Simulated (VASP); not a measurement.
# Rb (Im-3m) in VASP: a series of runs

Runs on Rb. Level: PBE. Tasks: single point.

Program: VASP 6.6.1. These are calculated values, not measurements. Logs are shortened: lines on timing, memory, paths and dates and some standing lists are left out, and cuts for length are marked.

**1. The cell of the first run**

The structure is cubic, space group Im-3m (No. 229). Conventional cell: a = 5.839 Å, b = 5.839 Å, c = 5.839 Å, α = 90.00°, β = 90.00°, γ = 90.00°.

**2. Single point, PBE (99.52 Å³/atom)**

Contents of INCAR:

```
SYSTEM = Rb
PREC     = Accurate       ! precision mode
ENCUT    = 500            ! plane-wave cutoff, eV
EDIFF    = 1E-6           ! SCF threshold, eV
ISMEAR   = 0              ! smearing method
SIGMA    = 0.3            ! smearing width, eV
LREAL    = .FALSE.        ! projectors in reciprocal space
LASPH    = .TRUE.         ! aspherical terms in the spheres
NELM     = 120            ! most SCF steps
ALGO     = Normal         ! electronic algorithm
ISIF     = 2              ! what is computed and relaxed
LWAVE    = .FALSE.        ! write WAVECAR
LCHARG   = .FALSE.        ! write CHGCAR
GGA      = PE             ! functional
NBANDS   = 10             ! bands
GGA_COMPAT= .FALSE.
```

Contents of KPOINTS:

```
regular mesh
0
G
  10 10 10
  0 0 0
```

Contents of POSCAR:

```
Rb
1.0
   -2.9193364623      2.9193364623      2.9193364623
    2.9193364623     -2.9193364623      2.9193364623
    2.9193364623      2.9193364623     -2.9193364623
Rb
1
Direct
    0.0000000000      0.0000000000      0.0000000000
```

Potentials or basis: VASP PAW PBE potentials, release 64 (Rb_sv).

Command:

```bash
> cat potpaw_PBE.64/Rb_sv/POTCAR > POTCAR
> mpirun -np 1 vasp_std > vasp.out
```

OUTCAR:

```text
SYSTEM = Rb
   PREC = Accurate
   ENCUT = 500
   EDIFF = 1E-6
   ISMEAR = 0
   LREAL = .FALSE.
   LASPH = .TRUE.
   NELM = 120
   ISIF = 2
   GGA = PE

 ion  position               nearest neighbor table
   1  0.000  0.000  0.000-

  LATTYP: Found a body centered cubic cell.
 ALAT       =     5.8386729246

  Lattice vectors:

 A1 = (  -2.9193364623,   2.9193364623,   2.9193364623)
 A2 = (   2.9193364623,  -2.9193364623,   2.9193364623)
 A3 = (   2.9193364623,   2.9193364623,  -2.9193364623)

Analysis of symmetry for initial positions (statically):
=====================================================================
 Subroutine PRICEL returns:
 Original cell was already a primitive cell.

 Routine SETGRP: Setting up the symmetry group for a
 body centered cubic supercell.

 Subroutine GETGRP returns: Found 48 space group operations
 (whereof 48 operations were pure point group operations)
 out of a pool of 48 trial point group operations.

The static configuration has the point symmetry O_h .

Analysis of symmetry for dynamics (positions and initial velocities):
=====================================================================
 Subroutine PRICEL returns:
 Original cell was already a primitive cell.

 Routine SETGRP: Setting up the symmetry group for a
 body centered cubic supercell.

 Subroutine GETGRP returns: Found 48 space group operations
 (whereof 48 operations were pure point group operations)
 out of a pool of 48 trial point group operations.

The dynamic configuration has the point symmetry O_h .

 Subroutine INISYM returns: Found 48 space group operations
 (whereof 48 operations are pure point group operations),
 and found     1 'primitive' translations

----------------------------------------------------------------------------------------

                                     Primitive cell

  volume of cell :      99.5205

  direct lattice vectors                    reciprocal lattice vectors
    -2.919336462  2.919336462  2.919336462     0.000000000  0.171271796  0.171271796
     2.919336462 -2.919336462  2.919336462     0.171271796  0.000000000  0.171271796
     2.919336462  2.919336462 -2.919336462     0.171271796  0.171271796  0.000000000

  length of vectors
     5.056439077  5.056439077  5.056439077     0.242214897  0.242214897  0.242214897

  position of ions in fractional coordinates (direct lattice)
     0.000000000  0.000000000  0.000000000

  ion indices of the primitive-cell ions
   primitive index   ion index
                 1           1

----------------------------------------------------------------------------------------

 KPOINTS: regular mesh

Automatic generation of k-mesh.
 Grid dimensions read from file:
 generate k-points for:   10   10   10

 Generating k-lattice:

  Cartesian coordinates                     Fractional coordinates (reciprocal lattice)
     0.000000000  0.017127180  0.017127180     0.100000000  0.000000000  0.000000000
     0.017127180  0.000000000  0.017127180     0.000000000  0.100000000  0.000000000
     0.017127180  0.017127180  0.000000000     0.000000000  0.000000000  0.100000000

  Length of vectors
     0.024221490  0.024221490  0.024221490

  Shift w.r.t. Gamma in fractional coordinates (k-lattice)
     0.000000000  0.000000000  0.000000000

 Subroutine IBZKPT returns following result:
 ===========================================

 Found     47 irreducible k-points:

 Following reciprocal coordinates:
            Coordinates               Weight
  0.000000  0.000000  0.000000      1.000000
  0.100000  0.000000  0.000000     12.000000
  0.200000  0.000000  0.000000     12.000000
  0.300000  0.000000  0.000000     12.000000
  0.400000  0.000000  0.000000     12.000000
  0.500000  0.000000  0.000000      6.000000
[... 16 lines left out ...]
  0.300000  0.300000  0.100000      8.000000
 -0.300000  0.300000  0.100000     24.000000
 [... further k-points ...]
   k-points           NKPTS =     47   k-points in BZ     NKDIM =     47   number of bands    NBANDS=     10
   number of dos      NEDOS =    301   number of ions     NIONS =      1
   total plane-waves  NPLWV =  64000
   dimension x,y,z NGX =    40 NGY =   40 NGZ =   40
   dimension x,y,z NGXF=    80 NGYF=   80 NGZF=   80
   ions per type =               1
   NGX,Y,Z   is equivalent  to a cutoff of  13.15, 13.15, 13.15 a.u.
   NGXF,Y,Z  is equivalent  to a cutoff of  26.30, 26.30, 26.30 a.u.
 SYSTEM =  Rb
   PREC   = accura    normal or accurate (medium, high low for compatibility)
   ISTART =      0    job   : 0-new  1-cont  2-samecut
   ICHARG =      2    charge: 1-file 2-atom 10-const
   ISPIN  =      1    spin polarized calculation?
   LNONCOLLINEAR =      F non collinear calculations
   LSORBIT =      F    spin-orbit coupling
   LASPH  =      T    aspherical Exc in radial PAW
   ENCUT  =  500.0 eV  36.75 Ry    6.06 a.u.   9.22  9.22  9.22*2*pi/ulx,y,z
   NELM   =    120;   NELMIN=  2; NELMDL= -5     # of ELM steps
   EDIFF  = 0.1E-05   stopping-criterion for ELM
   LREAL  =      F    real-space projection
   EDIFFG = 0.1E-04   stopping-criterion for IOM
   NSW    =      0    number of steps for IOM
   IBRION =     -1    ionic relax: 0-MD 1-quasi-New 2-CG
   NFREE  =      0    steps in history (QN), initial steepest desc. (CG)
   ISIF   =      2    stress and relaxation
   ISYM   =      2    0-nonsym 1-usesym 2-fastsym
   POTIM  = 0.5000    time-step for ionic-motion
   TEBEG  =    0.0;   TEEND  =   0.0 temperature during run
   PSTRESS=    0.0 pullay stress
   NELECT =       9.0000    total number of electrons
   NUPDOWN=      -1.0000    fix difference up-down
   EMIN   =  10.00;   EMAX   =-10.00  energy-range for DOS
   EFERMI =   0.00;   METHOD = LEGACY
   ISMEAR =     0;   SIGMA  =   0.30  broadening in eV -4-tet -1-fermi 0-gaus
   EFERMI_NEDOS =   21; number of points for ismear=-14 and -15
   IALGO  =     38    algorithm
   IMIX   =      4    mixing-type and parameters
     AMIX     =   0.40;   BMIX     =  1.00
     AMIX_MAG =   1.60;   BMIX_MAG =  1.00
  volume/ion in A,a.u.               =      99.52       671.60
  Fermi-wavevector in a.u.,A,eV,Ry     =   0.734827  1.388621  7.346739  0.539970
  Thomas-Fermi vector in A             =   1.827874
   LORBIT       =      0    0 simple, 1 ext, 2 COOP (PROOUT), +10 PAW based schemes
   GGA     = PE    functional components
   LHFCALC =     F    Hartree Fock is set to
   AEXX    =    0.0000 exact exchange contribution
   IVDW    =     0    specifies the selected vdW correction
   LEPSILON=     F    determine dielectric tensor
   LRPA    =     F    only Hartree local field effects (RPA)
 non-spin polarized calculation
 Gauss-broadening in eV      SIGMA  =   0.30
  energy-cutoff  :      500.00
  volume of cell :       99.52
 maximum number of plane-waves:      2550
 NGX is ok and might be reduce to    40

 number of electron       9.0000000 magnetization

 Free energy of the ion-electron system (eV)
  ---------------------------------------------------
  ext. energy  EPLUGINS =         0.00000000
  ---------------------------------------------------
  free energy    TOTEN  =        -0.95117698 eV

  energy without entropy =       -0.90772970  energy(sigma->0) =       -0.92945334

 E-fermi :  -0.1865     XC(G=0):  -5.2558

 val. band max:       -0.2658335906   @ k =  -0.3000   0.3000   0.3000
 cond. band min:      -0.1847064036   @ k =   0.3000   0.2000   0.0000
 fundamental gap:      0.0811271870
 Fermi energy:        -0.1864768986

 k-point     1 :       0.0000    0.0000    0.0000
  band No.  band energies     occupation
      1     -29.1321      2.00000
      2     -13.1815      2.00000
      3     -13.1815      2.00000
      4     -13.1815      2.00000
      5      -2.0340      2.00000
      6       3.4145      0.00000
      7       3.4145      0.00000
      8       3.4145      0.00000
      9       4.2889      0.00000
     10       4.2889      0.00000

 k-point     2 :       0.1000    0.0000    0.0000
  band No.  band energies     occupation
      1     -29.1318      2.00000
      2     -13.1883      2.00000
      3     -13.1838      2.00000
      4     -13.1815      2.00000
      5      -1.9251      2.00000
      6       3.2278      0.00000
      7       3.2617      0.00000
      8       3.5113      0.00000
      9       4.0850      0.00000
     10       4.2462      0.00000

 k-point     3 :       0.2000    0.0000    0.0000
  band No.  band energies     occupation
      1     -29.1311      2.00000
      2     -13.2058      2.00000
      3     -13.1897      2.00000
      4     -13.1815      2.00000
      5      -1.6068      2.00000
      6       2.6067      0.00000
      7       2.9467      0.00000
      8       3.7968      0.00000
      9       4.0646      0.00000
     10       4.1959      0.00000

 k-point     4 :       0.3000    0.0000    0.0000
  band No.  band energies     occupation
      1     -29.1303      2.00000
      2     -13.2273      2.00000
      3     -13.1971      2.00000
      4     -13.1814      2.00000
      5      -1.1050      1.99999
      6       1.8601      0.00000
      7       2.6502      0.00000
      8       4.1312      0.00000
      9       4.2437      0.00000
     10       4.2557      0.00000
[... 222 lines left out ...]
 k-point    22 :      -0.2000    0.2000    0.1000
  band No.  band energies     occupation
      1     -29.1309      2.00000
      2     -13.2058      2.00000
      3     -13.1921      2.00000
      4     -13.1870      2.00000
      5      -1.5023      2.00000
      6       2.6389      0.00000
      7       2.9379      0.00000
      8       3.4198      0.00000
      9       3.8081      0.00000
     10       4.6529      0.00000

 k-point    23 :       0.3000    0.3000    0.1000
  band No.  band energies     occupation
      1     -29.1292      2.00000
      2     -13.2250      2.00000
      3     -13.2250      2.00000
      4     -13.1958      2.00000
      5       0.9277      0.00000
      6       0.9277      0.00000
      7       1.0655      0.00000
      8       2.8454      0.00000
      9       4.7943      0.00000
     10       4.7943      0.00000

 k-point    24 :      -0.3000    0.3000    0.1000
  band No.  band energies     occupation
      1     -29.1301      2.00000
      2     -13.2263      2.00000
      3     -13.1995      2.00000
      4     -13.1867      2.00000
      5      -1.0052      1.99989
      6       1.8979      0.00000
      7       2.6742      0.00000
      8       3.4603      0.00000
      9       4.2574      0.00000
     10       4.6628      0.00000

 [... further k-points ...]

------------------------ aborting loop because EDIFF is reached ----------------------------------------

  FORCE on cell =-STRESS in cart. coord.  units (eV):
  Direction    XX          YY          ZZ          XY          YZ          ZX
  --------------------------------------------------------------------------------------
  -------------------------------------------------------------------------------------
  Total       -0.1217267     -0.1217267     -0.1217267     -0.0000000      0.0000000     -0.0000000
  in kB       -1.9596748     -1.9596748     -1.9596748     -0.0000000      0.0000000     -0.0000000
  external PRESSURE =      -1.9596748 kB  Pullay stress =       0.0000000 kB

 VOLUME and BASIS-vectors are now :
 -----------------------------------------------------------------------------
  energy-cutoff  :      500.00
  volume of cell :       99.52
      direct lattice vectors                 reciprocal lattice vectors
    -2.919336462  2.919336462  2.919336462     0.000000000  0.171271796  0.171271796
     2.919336462 -2.919336462  2.919336462     0.171271796  0.000000000  0.171271796
     2.919336462  2.919336462 -2.919336462     0.171271796  0.171271796  0.000000000

 POSITION                                       TOTAL-FORCE (eV/Angst)
 -----------------------------------------------------------------------------------
      0.00000      0.00000      0.00000         0.000000      0.000000      0.000000
 -----------------------------------------------------------------------------------
    total drift:                               -0.000000      0.000000     -0.000000

  FREE ENERGIE OF THE ION-ELECTRON SYSTEM (eV)
  ---------------------------------------------------
  free  energy   TOTEN  =        -0.9511769783 eV

  energy  without entropy=       -0.9077296964  energy(sigma->0) =       -0.92945334
```

Wall time 42 s (1 thread of Intel Xeon 8481C, shared host); peak memory 0.25 GiB.

What came out:

- Free energy: -0.9512 eV
- Pressure: -0.2 GPa
- Band gap on the k mesh: zero (an odd number of electrons rules out a gap without spin polarisation)

Caveat: so wide a smearing shifts energies and pressures.

**3. Single point, PBE (94.04 Å³/atom)**

This run uses another cell than the first one, of 94.04 Å³/atom.

Contents of INCAR:

```
SYSTEM = Rb
PREC = Accurate
ENCUT = 500
EDIFF = 1E-6
ISMEAR = 0
SIGMA = 0.3
LREAL = .False.
LASPH = .True.
NELM = 120
ALGO = Normal
ISIF = 2
LWAVE = .False.
LCHARG = .True.
GGA = PE
LELF = .True.
LVHAR = .True.
NBANDS = 10
GGA_COMPAT = .False.
```

Contents of KPOINTS:

```
Automatic mesh
0
Gamma
  10 10 10
  0 0 0
```

Contents of POSCAR:

```
Rb
1.0
   -2.8647565904      2.8647565904      2.8647565904
    2.8647565904     -2.8647565904      2.8647565904
    2.8647565904      2.8647565904     -2.8647565904
Rb
1
Direct
    0.0000000000      0.0000000000      0.0000000000
```

Potentials or basis: VASP PAW PBE potentials, release 64 (Rb_sv).

Command:

```bash
> cat potpaw_PBE.64/Rb_sv/POTCAR > POTCAR
> mpirun -np 1 vasp_std > vasp.out
```

It took 27 s on 1 thread of Intel Xeon (Emerald Rapids), shared host; peak memory 0.21 GiB.

Results (log left out):

| Item | Value |
| --- | --- |
| Free energy | -0.9558 eV |
| Pressure | -0.1 GPa |
| Band gap on the k mesh | zero (an odd number of electrons rules out a gap without spin polarisation) |

Levels at points of the mesh, in eV from the Fermi level:
```csv
k point,band 1,band 2,band 3,band 4,band 5,band 6,band 7,band 8
"(0.00, 0.00, 0.00)",-28.91,-12.96,-12.96,-12.96,-1.92,3.66,3.66,3.66
"(0.50, 0.00, 0.00)",-28.91,-13.04,-12.99,-12.96,0.25,0.76,2.59,4.19
"(0.50, 0.50, 0.50)",-28.91,-13.02,-13.02,-13.02,1.29,1.29,3.18,3.18
```

Caveat: so wide a smearing shifts energies and pressures.

**4. Single point, PBE (83.09 Å³/atom)**

This run uses another cell than the first one, of 83.09 Å³/atom.

Contents of INCAR:

```
SYSTEM = Rb
ALGO     = Normal         ! electronic algorithm
EDIFF    = 1E-6           ! SCF threshold, eV
ENCUT    = 500            ! plane-wave cutoff, eV
GGA      = PE             ! functional
GGA_COMPAT= .FALSE.      
ISIF     = 2              ! what is computed and relaxed
ISMEAR   = 0              ! smearing method
LASPH    = .TRUE.         ! aspherical terms in the spheres
LCHARG   = .TRUE.         ! write CHGCAR
LELF     = .TRUE.         ! ELF
LREAL    = .FALSE.        ! projectors in reciprocal space
LVHAR    = .TRUE.       
LWAVE    = .FALSE.        ! write WAVECAR
NBANDS   = 10             ! bands
NELM     = 120            ! most SCF steps
PREC     = Accurate       ! precision mode
SIGMA    = 0.3            ! smearing width, eV
```

Contents of KPOINTS:

```
k-points
0
G
  10 10 10
  0 0 0
```

Contents of POSCAR:

```
Rb
1.0
   -2.7488800099      2.7488800099      2.7488800099
    2.7488800099     -2.7488800099      2.7488800099
    2.7488800099      2.7488800099     -2.7488800099
Rb
1
Direct
    0.0000000000      0.0000000000      0.0000000000
```

Command:

```bash
> cat potpaw_PBE.64/Rb_sv/POTCAR > POTCAR
> mpirun -np 1 vasp_std > vasp.out
```

Run time: 20 s. Hardware: 1 thread of Intel Xeon (Emerald Rapids), shared host; peak memory 0.21 GiB.

The run converged. Its results:

| Item | Value |
| --- | --- |
| Free energy | -0.9488 eV |
| Pressure | 0.3 GPa |
| Band gap on the k mesh | zero (an odd number of electrons rules out a gap without spin polarisation) |

Levels at points of the mesh, in eV from the Fermi level:
```
           k point  band 2  band 3  band 4  band 5  band 6  band 7
(0.00, 0.00, 0.00)  -12.88  -12.88  -12.88   -2.09    3.77    3.77
(0.50, 0.00, 0.00)  -13.02  -12.93  -12.88    0.22    0.86    2.61
(0.50, 0.50, 0.50)  -12.98  -12.98  -12.98    1.20    1.20    3.50
```

Caveat: so wide a smearing shifts energies and pressures.

**5. Single point, PBE (96.78 Å³/atom)**

This run uses another cell than the first one, of 96.78 Å³/atom.

Contents of INCAR:

```
SYSTEM = Rb
ALGO = Normal
EDIFF = 1E-6
ENCUT = 500
GGA = PE
GGA_COMPAT = .FALSE.
ISIF = 2
ISMEAR = 0
LASPH = .TRUE.
LCHARG = .FALSE.
LREAL = .FALSE.
LWAVE = .FALSE.
NBANDS = 10
NELM = 120
PREC = Accurate
SIGMA = 0.3
```

KPOINTS is that of step 4.

Contents of POSCAR:

```
Rb
1.0
   -2.8923040168      2.8923040168      2.8923040168
    2.8923040168     -2.8923040168      2.8923040168
    2.8923040168      2.8923040168     -2.8923040168
Rb
1
Direct
    0.0000000000      0.0000000000      0.0000000000
```

Command:

```bash
> cat potpaw_PBE.64/Rb_sv/POTCAR > POTCAR
> mpirun -np 1 vasp_std > vasp.out
```

Wall time 23 s (1 thread of Intel Xeon (Emerald Rapids), shared host); peak memory 0.24 GiB.

Results (log left out):

| Item | Value |
| --- | --- |
| Free energy | -0.9540 eV |
| Pressure | -0.1 GPa |
| Band gap on the k mesh | zero (an odd number of electrons rules out a gap without spin polarisation) |

Levels at points of the mesh, in eV from the Fermi level:
| k point | band 1 | band 2 | band 3 | band 4 | band 5 | band 6 | band 7 | band 8 | band 9 |
| --- | --- | --- | --- | --- | --- | --- | --- | --- | --- |
| (0.00, 0.00, 0.00) | -28.93 | -12.98 | -12.98 | -12.98 | -1.88 | 3.63 | 3.63 | 3.63 | 4.52 |
| (0.50, 0.00, 0.00) | -28.93 | -13.05 | -13.00 | -12.98 | 0.26 | 0.75 | 2.58 | 4.13 | 5.00 |
| (0.50, 0.50, 0.50) | -28.92 | -13.03 | -13.03 | -13.03 | 1.30 | 1.30 | 3.10 | 3.10 | 3.10 |

Caveat: so wide a smearing shifts energies and pressures.

**6. The runs side by side**

| cell | gap on the mesh (eV) | pressure (GPa) |
| --- | --- | --- |
| a = 5.056 Å, angles 109.5°, 1 atom | none | -0.2 |
| a = 4.962 Å, angles 109.5°, 1 atom | none | -0.1 |
| a = 4.761 Å, angles 109.5°, 1 atom | none | 0.3 |
| a = 5.010 Å, angles 109.5°, 1 atom | none | -0.1 |

Alike in all rows: task single point; level PBE; potentials or basis VASP PAW PBE potentials, release 64 (Rb_sv); no spin polarisation; k mesh 10 × 10 × 10; cutoff (eV) 500; smearing gaussian 0.3 eV.

Caveats: so wide a smearing shifts energies and pressures.

Total energies depend on the potentials used, so only differences within one code and one set of settings carry meaning.

The gap in the log of VASP goes by the Fermi energy; the results here count the filled bands.